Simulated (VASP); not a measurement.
Ir, 1 atom in the cell. Symmetry: Pm-3m, No. 221, cubic system. The conventional cell has a = 2.586 Å, b = 2.586 Å, c = 2.586 Å, α = 90.00°, β = 90.00°, γ = 90.00°. Ir (site symmetry m-3m) has 6 Ir at 2.59 Å within 3.4 Å. This isn't the form of Ir at room conditions, which is fcc.

```yaml
Program: VASP 6.6.1
Task: single point
Functional: r2SCAN
Potentials_or_basis: VASP PAW PBE potentials, release 64 (Ir_sv_GW)
Cutoff: 620 eV
k_mesh: 14 × 14 × 14
Occupations: fermi-dirac, width 0.05 eV
Spin: collinear spin
Starting_moments: "[1.0] μB"
Dipole_correction: no
Further_INCAR_settings: ALGO = Normal; EDIFF = 1e-06; NBANDS = 18
```

Potentials or basis: VASP PAW PBE potentials, release 64 (Ir_sv_GW).

Launch:

```bash
$ cat potpaw_PBE.64/Ir_sv_GW/POTCAR > POTCAR
$ cp INCAR.step1 INCAR
$ mpirun -np 1 vasp_std > vasp.out
$ cp INCAR.step2 INCAR
$ mpirun -np 1 vasp_std > vasp.out
```

Hardware: 1 thread of AMD EPYC 7R13 Processor (Zen 3), on a shared host.

Problem. Estimate the wall time of this run.

Solution. Wall time 4.4 min on 1 thread of AMD EPYC 7R13 Processor (Zen 3), with other jobs on the host, peak memory 0.19 GiB. Counts: k points 120.
